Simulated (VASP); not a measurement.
# SrAg2As2 (I4/mmm) in VASP: single point with PBE

Aim: the single point of SrAg2As2 with PBE.

All numbers are computed with VASP 6.6.1; they aren't measurements. Logs are shortened: lines on timing, memory, paths and dates and some standing lists are left out, and cuts for length are marked.

## (1) The cell of the first run

The structure is tetragonal, space group I4/mmm (No. 139). The conventional cell has a = 4.507 Å, b = 4.507 Å, c = 10.785 Å, α = 90.00°, β = 90.00°, γ = 90.00°. Within 3.2 Å of As (site symmetry 4mm) lie 1 As at 2.39 Å and 4 Ag at 2.71 Å. Within 3.6 Å of Ag (site symmetry -4m2) lie 4 As at 2.71 Å and 4 Ag at 3.19 Å and 4 Sr at 3.51 Å. Sr (site symmetry 4/mmm) has 10 As at 3.40 to 4.20 Å and 8 Ag at 3.51 Å and 4 Sr at 4.51 Å within 4.6 Å.

## (2) Single point, PBE

The input, INCAR:

```
  PREC = Accurate
  ENCUT = 630
  EDIFF = 1E-6
  ISMEAR = -5
  SIGMA = 0.1
  LREAL = False
  LASPH = True
  NELM = 120
  ALGO = Normal
  ISIF = 2
  LWAVE = False
  LCHARG = False
  GGA = PE
  NBANDS = 47
  GGA_COMPAT = False
```

The input, KPOINTS:

```
regular mesh
0
Gamma
  4 4 4
```

The input, POSCAR:

```
SrAg2As2
1.0
    0.0000000000      4.5074020000      0.0000000000
    4.5074020000      0.0000000000      0.0000000000
    2.2537010000      2.2537010000     -5.3924170000
As Ag Sr
2 2 1
Direct
    0.3890000000      0.3890000000      0.2220000000
    0.6110000000      0.6110000000      0.7780000000
    0.7500000000      0.2500000000      0.5000000000
    0.2500000000      0.7500000000      0.5000000000
    0.0000000000      0.0000000000      0.0000000000
```

Potentials or basis: VASP PAW PBE potentials, release 64 (As_d, Ag_sv_GW, Sr_sv).

On the command line:

```bash
$ cat potpaw_PBE.64/As_d/POTCAR potpaw_PBE.64/Ag_sv_GW/POTCAR potpaw_PBE.64/Sr_sv/POTCAR > POTCAR
$ mpirun -np 1 vasp_std > vasp.out
```

OUTCAR:

```text
PREC = Accurate
   ENCUT = 630
   EDIFF = 1E-6
   ISMEAR = -5
   LREAL = False
   LASPH = True
   NELM = 120
   ISIF = 2
   GGA = PE

 ion  position               nearest neighbor table
   1  0.389  0.389  0.222-   2 2.39   3 2.71   4 2.71   4 2.71   3 2.71   5 3.40   5 3.40   5 3.40
                             5 3.40
   2  0.611  0.611  0.778-   1 2.39   3 2.71   4 2.71   3 2.71   4 2.71   5 3.40   5 3.40   5 3.40
                             5 3.40
   3  0.750  0.250  0.500-   1 2.71   2 2.71   1 2.71   2 2.71   5 3.51   5 3.51   5 3.51   5 3.51

   4  0.250  0.750  0.500-   1 2.71   2 2.71   1 2.71   2 2.71   5 3.51   5 3.51   5 3.51   5 3.51

   5  0.000  0.000  0.000-   2 3.40   1 3.40   2 3.40   1 3.40   1 3.40   2 3.40   2 3.40   1 3.40
                             4 3.51   3 3.51   4 3.51   3 3.51   3 3.51   4 3.51   4 3.51   3 3.51

  LATTYP: Found a body centered tetragonal cell.
 ALAT       =     4.5074020000
 C/A-ratio  =     2.3926940619

  Lattice vectors:

 A1 = (  -2.2537010000,   2.2537010000,   5.3924170000)
 A2 = (   2.2537010000,  -2.2537010000,   5.3924170000)
 A3 = (   2.2537010000,   2.2537010000,  -5.3924170000)

Analysis of symmetry for initial positions (statically):
=====================================================================
 Subroutine PRICEL returns:
 Original cell was already a primitive cell.

 Routine SETGRP: Setting up the symmetry group for a
 body centered tetragonal supercell.

 Subroutine GETGRP returns: Found 16 space group operations
 (whereof 16 operations were pure point group operations)
 out of a pool of 16 trial point group operations.

The static configuration has the point symmetry D_4h.

Analysis of symmetry for dynamics (positions and initial velocities):
=====================================================================
 Subroutine PRICEL returns:
 Original cell was already a primitive cell.

 Routine SETGRP: Setting up the symmetry group for a
 body centered tetragonal supercell.

 Subroutine GETGRP returns: Found 16 space group operations
 (whereof 16 operations were pure point group operations)
 out of a pool of 16 trial point group operations.

The dynamic configuration has the point symmetry D_4h.

 Subroutine INISYM returns: Found 16 space group operations
 (whereof 16 operations are pure point group operations),
 and found     1 'primitive' translations

----------------------------------------------------------------------------------------

                                     Primitive cell

  volume of cell :     109.5560

  direct lattice vectors                    reciprocal lattice vectors
     0.000000000  4.507402000  0.000000000     0.000000000  0.221857292  0.092722799
     4.507402000  0.000000000  0.000000000     0.221857292  0.000000000  0.092722799
     2.253701000  2.253701000 -5.392417000     0.000000000  0.000000000 -0.185445599

  length of vectors
     4.507402000  4.507402000  6.263904333     0.240454102  0.240454102  0.185445599

  position of ions in fractional coordinates (direct lattice)
     0.389000000  0.389000000  0.222000000
     0.611000000  0.611000000  0.778000000
     0.750000000  0.250000000  0.500000000
     0.250000000  0.750000000  0.500000000
     0.000000000  0.000000000  0.000000000

  ion indices of the primitive-cell ions
   primitive index   ion index
                 1           1
                 2           2
                 3           3
                 4           4
                 5           5

----------------------------------------------------------------------------------------

 KPOINTS: regular mesh

Automatic generation of k-mesh.
 Grid dimensions read from file:
 generate k-points for:    4    4    4

 Generating k-lattice:

  Cartesian coordinates                     Fractional coordinates (reciprocal lattice)
     0.000000000  0.055464323  0.023180700     0.250000000  0.000000000  0.000000000
     0.055464323  0.000000000  0.023180700     0.000000000  0.250000000  0.000000000
     0.000000000  0.000000000 -0.046361400     0.000000000  0.000000000  0.250000000

  Length of vectors
     0.060113526  0.060113526  0.046361400

  Shift w.r.t. Gamma in fractional coordinates (k-lattice)
     0.000000000  0.000000000  0.000000000

 TETIRR: Found    116 inequivalent tetrahedra from      384

 Subroutine IBZKPT returns following result:
 ===========================================

 Found     13 irreducible k-points:

 Following reciprocal coordinates:
            Coordinates               Weight
  0.000000  0.000000  0.000000      1.000000
  0.250000  0.000000  0.000000      8.000000
  0.500000  0.000000  0.000000      4.000000
  0.250000  0.250000  0.000000      8.000000
  0.500000  0.250000  0.000000     16.000000
 -0.250000  0.250000  0.000000      4.000000
  0.500000  0.500000  0.000000      2.000000
  0.000000  0.000000  0.250000      2.000000
  0.500000  0.000000  0.250000      4.000000
 -0.250000  0.000000  0.250000      8.000000
  0.500000  0.500000  0.250000      2.000000
 -0.250000 -0.250000  0.250000      4.000000
  0.000000  0.000000  0.500000      1.000000
   k-points           NKPTS =     13   k-points in BZ     NKDIM =     13   number of bands    NBANDS=     47
   number of dos      NEDOS =    301   number of ions     NIONS =      5
   total plane-waves  NPLWV =  86400
   dimension x,y,z NGX =    40 NGY =   40 NGZ =   54
   dimension x,y,z NGXF=    80 NGYF=   80 NGZF=  108
   ions per type =               2   2   1
   NGX,Y,Z   is equivalent  to a cutoff of  14.75, 14.75, 14.33 a.u.
   NGXF,Y,Z  is equivalent  to a cutoff of  29.51, 29.51, 28.66 a.u.
 SYSTEM =  unknown system
   PREC   = accura    normal or accurate (medium, high low for compatibility)
   ISTART =      0    job   : 0-new  1-cont  2-samecut
   ICHARG =      2    charge: 1-file 2-atom 10-const
   ISPIN  =      1    spin polarized calculation?
   LNONCOLLINEAR =      F non collinear calculations
   LSORBIT =      F    spin-orbit coupling
   LASPH  =      T    aspherical Exc in radial PAW
   ENCUT  =  630.0 eV  46.30 Ry    6.80 a.u.   9.22  9.22 12.82*2*pi/ulx,y,z
   NELM   =    120;   NELMIN=  2; NELMDL= -5     # of ELM steps
   EDIFF  = 0.1E-05   stopping-criterion for ELM
   LREAL  =      F    real-space projection
   EDIFFG = 0.1E-04   stopping-criterion for IOM
   NSW    =      0    number of steps for IOM
   IBRION =     -1    ionic relax: 0-MD 1-quasi-New 2-CG
   NFREE  =      0    steps in history (QN), initial steepest desc. (CG)
   ISIF   =      2    stress and relaxation
   ISYM   =      2    0-nonsym 1-usesym 2-fastsym
   POTIM  = 0.5000    time-step for ionic-motion
   TEBEG  =    0.0;   TEEND  =   0.0 temperature during run
   PSTRESS=    0.0 pullay stress
   NELECT =      78.0000    total number of electrons
   NUPDOWN=      -1.0000    fix difference up-down
   EMIN   =  10.00;   EMAX   =-10.00  energy-range for DOS
   EFERMI =   0.00;   METHOD = LEGACY
   ISMEAR =    -5;   SIGMA  =   0.10  broadening in eV -4-tet -1-fermi 0-gaus
   EFERMI_NEDOS =   21; number of points for ismear=-14 and -15
   IALGO  =     38    algorithm
   IMIX   =      4    mixing-type and parameters
     AMIX     =   0.40;   BMIX     =  1.00
     AMIX_MAG =   1.60;   BMIX_MAG =  1.00
  volume/ion in A,a.u.               =      21.91       147.86
  Fermi-wavevector in a.u.,A,eV,Ry     =   1.461822  2.762442 29.074590  2.136922
  Thomas-Fermi vector in A             =   2.578108
   LORBIT       =      0    0 simple, 1 ext, 2 COOP (PROOUT), +10 PAW based schemes
   GGA     = PE    functional components
   LHFCALC =     F    Hartree Fock is set to
   AEXX    =    0.0000 exact exchange contribution
   IVDW    =     0    specifies the selected vdW correction
   LEPSILON=     F    determine dielectric tensor
   LRPA    =     F    only Hartree local field effects (RPA)
 non-spin polarized calculation
 Fermi weights with tetrahedron method with Bloechl corrections
  energy-cutoff  :      630.00
  volume of cell :      109.56
 maximum number of plane-waves:      3964
 NGX is ok and might be reduce to    40

 number of electron      77.9999998 magnetization

 Free energy of the ion-electron system (eV)
  ---------------------------------------------------
  ext. energy  EPLUGINS =         0.00000000
  ---------------------------------------------------
  free energy    TOTEN  =       -14.38970866 eV

  energy without entropy =      -14.38970866  energy(sigma->0) =      -14.38970866

 E-fermi :   5.2927     XC(G=0): -10.7445

 val. band max:        5.4404264111   @ k =  -0.2500   0.0000   0.2500
 cond. band min:       5.1690438315   @ k =   0.5000   0.0000   0.0000
 fundamental gap:     -0.2713825796
 Fermi energy:         5.2927103901

 k-point     1 :       0.0000    0.0000    0.0000
  band No.  band energies     occupation
      1     -87.4504      2.00000
      2     -87.4478      2.00000
      3     -50.9338      2.00000
      4     -50.9338      2.00000
      5     -50.9290      2.00000
      6     -50.9247      2.00000
[... 39 lines left out ...]
     46      10.0704      0.00000
     47      10.3672      0.00000

 k-point     2 :       0.2500    0.0000    0.0000
  band No.  band energies     occupation
      1     -87.4500      2.00000
      2     -87.4482      2.00000
      3     -50.9305      2.00000
      4     -50.9304      2.00000
      5     -50.9284      2.00000
      6     -50.9253      2.00000
[... 39 lines left out ...]
     46       9.3856      0.00000
     47       9.7799      0.00000

 k-point     3 :       0.5000    0.0000    0.0000
  band No.  band energies     occupation
      1     -87.4491      2.00000
      2     -87.4491      2.00000
      3     -50.9269      2.00000
      4     -50.9269      2.00000
      5     -50.9222      2.00000
      6     -50.9222      2.00000
[... 489 lines left out ...]
     46       9.6074      0.00000
     47       9.6784      0.00000

 k-point    13 :       0.0000    0.0000    0.5000
  band No.  band energies     occupation
      1     -87.4504      2.00000
      2     -87.4478      2.00000
      3     -50.9339      2.00000
      4     -50.9339      2.00000
      5     -50.9291      2.00000
      6     -50.9246      2.00000
[... 39 lines left out ...]
     46       9.0566      0.00000
     47       9.2588      0.00000

------------------------ aborting loop because EDIFF is reached ----------------------------------------

  FORCE on cell =-STRESS in cart. coord.  units (eV):
  Direction    XX          YY          ZZ          XY          YZ          ZX
  --------------------------------------------------------------------------------------
  -------------------------------------------------------------------------------------
  Total        0.5732054      0.5732054      5.0829545      0.0000000     -0.0000000      0.0000000
  in kB        8.3827175      8.3827175     74.3345554      0.0000000     -0.0000000      0.0000000
  external PRESSURE =      30.3666635 kB  Pullay stress =       0.0000000 kB

 VOLUME and BASIS-vectors are now :
 -----------------------------------------------------------------------------
  energy-cutoff  :      630.00
  volume of cell :      109.56
      direct lattice vectors                 reciprocal lattice vectors
     0.000000000  4.507402000  0.000000000     0.000000000  0.221857292  0.092722799
     4.507402000  0.000000000  0.000000000     0.221857292  0.000000000  0.092722799
     2.253701000  2.253701000 -5.392417000     0.000000000  0.000000000 -0.185445599

 POSITION                                       TOTAL-FORCE (eV/Angst)
 -----------------------------------------------------------------------------------
      2.25370      2.25370     -1.19712        -0.000000     -0.000000     -0.700810
      4.50740      4.50740     -4.19530         0.000000      0.000000      0.700810
      2.25370      4.50740     -2.69621        -0.000000      0.000000      0.000000
      4.50740      2.25370     -2.69621         0.000000     -0.000000     -0.000000
      0.00000      0.00000      0.00000        -0.000000     -0.000000     -0.000000
 -----------------------------------------------------------------------------------
    total drift:                               -0.000000      0.000000     -0.000000

  FREE ENERGIE OF THE ION-ELECTRON SYSTEM (eV)
  ---------------------------------------------------
  free  energy   TOTEN  =       -14.3897086570 eV

  energy  without entropy=      -14.3897086570  energy(sigma->0) =      -14.38970866
```

Wall time 94 s (1 thread of Intel Xeon 6975P-C (Granite Rapids), shared host); peak memory 0.33 GiB.

What came out:

```
Free energy            : -14.3897 eV
Pressure               : 3.0 GPa
Largest force          : 0.701 eV/Å
Band gap on the k mesh : zero (bands 39 and 40 overlap by 0.53 eV)
```

Forces in eV/Å, atoms in the order of the input:
```
As   0.000  0.000 -0.701
As   0.000  0.000  0.701
Ag   0.000  0.000  0.000
Ag   0.000  0.000  0.000
Sr   0.000  0.000  0.000
```

Stress tensor (GPa, compression positive):
```
0.84 0.00 0.00
0.00 0.84 0.00
0.00 0.00 7.43
```

Caveat: the k points lie up to 0.38 Å⁻¹ apart, too coarse for converged energies and pressures of a metal; tetrahedron occupations give inexact forces and stress in metals.
